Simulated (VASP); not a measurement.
# Zn (P6_3/mmc) in VASP: elastic constants with LDA

Aim: the elastic constants of Zn with LDA.

All numbers are computed with VASP 6.6.1; they aren't measurements. Logs are shortened: lines on timing, memory, paths and dates and some standing lists are left out, and cuts for length are marked.

### 1 The cell of the first run

The structure is hexagonal, space group P6_3/mmc (No. 194). The conventional cell has a = 2.576 Å, b = 2.576 Å, c = 4.506 Å, α = 90.00°, β = 90.00°, γ = 120.00°. Zn (site symmetry -6m2) has 12 Zn at 2.58 to 2.70 Å within 3.4 Å.

### 2 Elastic constants, LDA

Input file INCAR:

```
SYSTEM = Zn
ALGO     = Normal         ! electronic algorithm
EDIFF    = 1E-8           ! SCF threshold, eV
ENCUT    = 600            ! plane-wave cutoff, eV
IBRION   = 6              ! ionic algorithm
ISIF     = 3              ! what is computed and relaxed
ISMEAR   = -1             ! smearing method
KPAR     = 4            
LASPH    = .TRUE.         ! aspherical terms in the spheres
LCHARG   = .FALSE.        ! write CHGCAR
LREAL    = .FALSE.        ! projectors in reciprocal space
LWAVE    = .FALSE.        ! write WAVECAR
NBANDS   = 19             ! bands
NELM     = 80             ! most SCF steps
NFREE    = 2            
NSW      = 1              ! ionic steps
POTIM    = 0.015          ! step
PREC     = Accurate       ! precision mode
SIGMA    = 0.05           ! smearing width, eV
```

Input file KPOINTS:

```
k-points
0
G
  20 20 10
  0 0 0
```

Input file POSCAR:

```
Zn
1.0
    2.5757075675      0.0000000000      0.0000000000
   -1.2878537838      2.2306281862      0.0000000000
    0.0000000000      0.0000000000      4.5055033858
Zn
2
Direct
    0.3333333333      0.6666666667      0.2500000000
    0.6666666667      0.3333333333      0.7500000000
```

Potentials or basis: VASP PAW LDA potentials, release 64 (Zn).

Run with:

```
> cat potpaw_LDA.64/Zn/POTCAR > POTCAR
> mpirun -np 4 vasp_std > vasp.out
```

OUTCAR:

```text
SYSTEM = Zn
   EDIFF = 1E-8
   ENCUT = 600
   IBRION = 6
   ISIF = 3
   ISMEAR = -1
   LASPH = .TRUE.
   LREAL = .FALSE.
   NELM = 80
   NFREE = 2
   NSW = 1
   POTIM = 0.015
   PREC = Accurate

 ion  position               nearest neighbor table
   1  0.333  0.667  0.250-   2 2.70   2 2.70   2 2.70   2 2.70   2 2.70   2 2.70
   2  0.667  0.333  0.750-   1 2.70   1 2.70   1 2.70   1 2.70   1 2.70   1 2.70

  LATTYP: Found a hexagonal cell.
 ALAT       =     2.5757075675
 C/A-ratio  =     1.7492293934

  Lattice vectors:

 A1 = (   2.5757075675,   0.0000000000,   0.0000000000)
 A2 = (  -1.2878537838,   2.2306281862,   0.0000000000)
 A3 = (   0.0000000000,   0.0000000000,   4.5055033858)

Analysis of symmetry for initial positions (statically):
=====================================================================
 Subroutine PRICEL returns:
 Original cell was already a primitive cell.

 Routine SETGRP: Setting up the symmetry group for a
 hexagonal supercell.

 Subroutine GETGRP returns: Found 24 space group operations
 (whereof 12 operations were pure point group operations)
 out of a pool of 24 trial point group operations.

The static configuration has the point symmetry D_3d.
 The point group associated with its full space group is D_6h.

Analysis of symmetry for dynamics (positions and initial velocities):
=====================================================================
 Subroutine PRICEL returns:
 Original cell was already a primitive cell.

 Routine SETGRP: Setting up the symmetry group for a
 hexagonal supercell.

 Subroutine GETGRP returns: Found 24 space group operations
 (whereof 12 operations were pure point group operations)
 out of a pool of 24 trial point group operations.

The dynamic configuration has the point symmetry D_3d.
 The point group associated with its full space group is D_6h.

 Subroutine INISYM returns: Found 24 space group operations
 (whereof 12 operations are pure point group operations),
 and found     1 'primitive' translations

----------------------------------------------------------------------------------------

                                     Primitive cell

  volume of cell :      25.8861

  direct lattice vectors                    reciprocal lattice vectors
     2.575707567  0.000000000  0.000000000     0.388242832  0.224152103  0.000000000
    -1.287853784  2.230628186  0.000000000     0.000000000  0.448304207  0.000000000
     0.000000000  0.000000000  4.505503386     0.000000000  0.000000000  0.221950782

  length of vectors
     2.575707567  2.575707568  4.505503386     0.448304207  0.448304207  0.221950782

  position of ions in fractional coordinates (direct lattice)
     0.333333333  0.666666667  0.250000000
     0.666666667  0.333333333  0.750000000

  ion indices of the primitive-cell ions
   primitive index   ion index
                 1           1
                 2           2

----------------------------------------------------------------------------------------

 KPOINTS: k-points

Automatic generation of k-mesh.
 Grid dimensions read from file:
 generate k-points for:   20   20   10

 Generating k-lattice:

  Cartesian coordinates                     Fractional coordinates (reciprocal lattice)
     0.019412142  0.011207605  0.000000000     0.050000000  0.000000000  0.000000000
     0.000000000  0.022415210  0.000000000     0.000000000  0.050000000  0.000000000
     0.000000000  0.000000000  0.022195078     0.000000000  0.000000000  0.100000000

  Length of vectors
     0.022415210  0.022415210  0.022195078

  Shift w.r.t. Gamma in fractional coordinates (k-lattice)
     0.000000000  0.000000000  0.000000000

 Subroutine IBZKPT returns following result:
 ===========================================

 Found    264 irreducible k-points:
[... 67 lines left out ...]
  volume/ion in A,a.u.               =      12.94        87.34
  Fermi-wavevector in a.u.,A,eV,Ry     =   1.596331  3.016628 34.671345  2.548272
  Thomas-Fermi vector in A             =   2.694110
   LORBIT       =      0    0 simple, 1 ext, 2 COOP (PROOUT), +10 PAW based schemes
   GGA     = CA    functional components
   LHFCALC =     F    Hartree Fock is set to
   AEXX    =    0.0000 exact exchange contribution
   IVDW    =     0    specifies the selected vdW correction
   LEPSILON=     F    determine dielectric tensor
   LRPA    =     F    only Hartree local field effects (RPA)
 finite differences with symmetry
 non-spin polarized calculation
  energy-cutoff  :      600.00
  volume of cell :       25.89
 maximum number of plane-waves:       882
 NGX is ok and might be reduce to    24
   NGX = 11   NGY = 11   NGZ = 17

--------------------------------------- Ionic step        1  -------------------------------------------

 number of electron      24.0000015 magnetization

 Free energy of the ion-electron system (eV)
  ---------------------------------------------------
  ext. energy  EPLUGINS =         0.00000000
  ---------------------------------------------------
  free energy    TOTEN  =        -3.73699116 eV

  energy without entropy =       -3.73436921  energy(sigma->0) =       -3.73568019

------------------------ aborting loop because EDIFF is reached ----------------------------------------

  FORCE on cell =-STRESS in cart. coord.  units (eV):
  Direction    XX          YY          ZZ          XY          YZ          ZX
  --------------------------------------------------------------------------------------
  -------------------------------------------------------------------------------------
  Total        0.7916145      0.7916145      0.7439529     -0.0000000      0.0000000      0.0000000
  in kB       48.9956175     48.9956175     46.0456854     -0.0000000      0.0000000      0.0000000
  external PRESSURE =      48.0123068 kB  Pullay stress =       0.0000000 kB
[... 89 lines left out ...]
  FREE ENERGIE OF THE ION-ELECTRON SYSTEM (eV)
  ---------------------------------------------------
  free  energy   TOTEN  =        -3.7201881559 eV

  energy  without entropy=       -3.7175776283  energy(sigma->0) =       -3.71888289

[... ionic steps 4 to 14 ...]

--------------------------------------- Ionic step       15  -------------------------------------------

 number of electron      24.0000016 magnetization

------------------------ aborting loop because EDIFF is reached ----------------------------------------
[... 67 lines left out ...]
--------------------------------------- Ionic step       17  -------------------------------------------

 number of electron      24.0000009 magnetization

 Free energy of the ion-electron system (eV)
  ---------------------------------------------------
  ext. energy  EPLUGINS =         0.00000000
  ---------------------------------------------------
  free energy    TOTEN  =        -3.73644307 eV

  energy without entropy =       -3.73382005  energy(sigma->0) =       -3.73513156

 E-fermi :   4.2088     XC(G=0): -12.7802

 val. band max:        4.2013558951   @ k =   0.3500   0.3000   0.4000
 cond. band min:       4.2924606437   @ k =   0.3500   0.3000   0.4000
 fundamental gap:      0.0911047486
 Fermi energy:         4.2087984380

 k-point     1 :       0.0000    0.0000    0.0000
  band No.  band energies     occupation
      1      -7.6178      2.00000
      2      -5.2243      2.00000
      3      -4.2615      2.00000
      4      -4.0621      2.00000
      5      -4.0621      2.00000
      6      -3.9717      2.00000
[... 505 lines left out ...]
      6      -3.9955      2.00000
[... 11 lines left out ...]
     18      20.4134      0.00000
     19      20.9492      0.00000

 [... further k-points ...]

------------------------ aborting loop because EDIFF is reached ----------------------------------------

  FORCE on cell =-STRESS in cart. coord.  units (eV):
  Direction    XX          YY          ZZ          XY          YZ          ZX
  --------------------------------------------------------------------------------------
  -------------------------------------------------------------------------------------
  Total        0.7842106      0.7842106      0.7387149     -0.0000000      0.0000000      0.0000000
  in kB       48.5373703     48.5373703     45.7214918     -0.0000000      0.0000000      0.0000000
  external PRESSURE =      47.5987441 kB  Pullay stress =       0.0000000 kB
[... 17 lines left out ...]
  FREE ENERGIE OF THE ION-ELECTRON SYSTEM (eV)
  ---------------------------------------------------
  free  energy   TOTEN  =        -3.7364430742 eV

  energy  without entropy=       -3.7338200482  energy(sigma->0) =       -3.73513156

 INTERNAL STRAIN TENSORS FROM STRAINED CELLS
 ============================================

 INTERNAL STRAIN TENSOR FOR ION    1 for displacements in x,y,z  (eV/Angst):
          X           Y           Z          XY          YZ          ZX
  --------------------------------------------------------------------------------
  x    -0.00000     0.00000    -0.00000     0.09035     0.00000     0.00000
  y     0.10041    -0.12665     0.00000     0.00006    -0.00006    -0.00011
  z    -0.00000    -0.00000     0.00000    -0.00000     0.00222     0.00000

 INTERNAL STRAIN TENSORS FROM DISPLACED ATOMS
 ============================================

 INTERNAL STRAIN TENSOR FOR ION    1 for displacements in x,y,z  (eV/Angst):
          X           Y           Z          XY          YZ          ZX
  --------------------------------------------------------------------------------
  x    -0.00000     0.00000     0.00000     0.07444     0.00000     0.00000
  y     0.07444    -0.07444     0.00000     0.00000     0.00000     0.00000
  z    -0.00000    -0.00000    -0.00000     0.00000     0.00000     0.00000

 INTERNAL STRAIN TENSOR FOR ION    2 for displacements in x,y,z  (eV/Angst):
          X           Y           Z          XY          YZ          ZX
  --------------------------------------------------------------------------------
  x     0.00000    -0.00000     0.00000    -0.07444     0.00000     0.00000
  y    -0.07444     0.07444     0.00000    -0.00000     0.00000     0.00000
  z     0.00000     0.00000     0.00000     0.00000     0.00000     0.00000

 Eigenvectors and eigenvalues of the dynamical matrix
 ----------------------------------------------------

   1 f  =    6.011298 THz    37.770102 2PiTHz  200.515330 cm-1    24.860721 meV
             X         Y         Z           dx          dy          dz
     -0.000000  1.487085  1.126376     0.000000    0.000000    0.707107
      1.287854  0.743543  3.379128    -0.000000    0.000000   -0.707107
[... 16 lines left out ...]
   5 f  =    0.000000 THz     0.000000 2PiTHz    0.000000 cm-1     0.000000 meV
             X         Y         Z           dx          dy          dz
     -0.000000  1.487085  1.126376     0.000000    0.000000    0.707107
      1.287854  0.743543  3.379128    -0.000000    0.000000    0.707107

   6 f/i=    0.000000 THz     0.000000 2PiTHz    0.000000 cm-1     0.000000 meV
             X         Y         Z           dx          dy          dz
     -0.000000  1.487085  1.126376    -0.528684   -0.469567    0.000000
      1.287854  0.743543  3.379128    -0.528684   -0.469567    0.000000

--------------------------------------------------------------------------------------------------------

 ELASTIC MODULI CONTR FROM IONIC RELAXATION (kBar)
 Direction    XX          YY          ZZ          XY          YZ          ZX
 --------------------------------------------------------------------------------
 XX          -0.3164      0.3164     -0.0000      0.0000      0.0000      0.0000
 YY           0.3164     -0.3164     -0.0000      0.0000      0.0000      0.0000
 ZZ          -0.0000     -0.0000     -0.0000     -0.0000      0.0000      0.0000
 XY           0.0000      0.0000      0.0000     -0.3164      0.0000      0.0000
 YZ           0.0000      0.0000      0.0000      0.0000      0.0000      0.0000
 ZX           0.0000      0.0000      0.0000      0.0000      0.0000      0.0000
 --------------------------------------------------------------------------------

 TOTAL ELASTIC MODULI (kBar)
 Direction    XX          YY          ZZ          XY          YZ          ZX
 --------------------------------------------------------------------------------
 XX        2592.4748    654.6022    797.1455     -0.0000      0.0000      0.0000
 YY         654.6022   2592.4748    797.1455     -0.0000      0.0000      0.0000
 ZZ         797.1455    797.1455   1575.5320     -0.0000      0.0000      0.0000
 XY          -0.0000     -0.0000     -0.0000    968.9363      0.0000     -0.0000
 YZ           0.0000      0.0000      0.0000      0.0000    543.3415     -0.0000
 ZX           0.0000     -0.0000      0.0000      0.0000     -0.0000    543.3416
 --------------------------------------------------------------------------------
```

Run time: 19 min. Hardware: 4 MPI ranks of Oxide Virtual Turin-like, shared host; peak memory 0.99 GiB.

What came out:

| Item | Value |
| --- | --- |
| Voigt bulk modulus | 130 GPa |
| Highest phonon frequency at Γ | 201 cm⁻¹ |

Phonon frequencies in cm⁻¹ (negative: imaginary):
| q point | frequencies |
| --- | --- |
| (0.000, 0.000, 0.000) | 0 0 0 95 95 201 |

Elastic tensor in Voigt notation (GPa, in the Cartesian axes of the cell as first typed):
```
264  70  85   0   0   0
 70 264  85   0   0   0
 85  85 162   0   0   0
  0   0   0  54   0   0
  0   0   0   0  54   0
  0   0   0   0   0  97
```

Clamped-ion elastic tensor (GPa):
```
264  70  85   0   0   0
 70 264  85   0   0   0
 85  85 162   0   0   0
  0   0   0  54   0   0
  0   0   0   0  54   0
  0   0   0   0   0  97
```

Note on the elastic constants: the cell is under a pressure of 4.8 GPa, the mean of the first three numbers on OUTCAR's first "in kB" line. With IBRION = 6, VASP's tables follow a convention in which the nine constants of the upper-left block (C11, C12, …, C33) lack the cell's pressure, while stability, moduli and sound speeds follow from the slopes of stress against strain, which include it. So 4.8 GPa was added to those nine, and the others, such as C44, are unchanged. That makes C11 264 GPa in place of 259, and the Voigt bulk modulus 130 GPa in place of 125. The table in the OUTCAR excerpt is as VASP printed it.

Caveat: the cell is under stress, which shifts elastic constants.
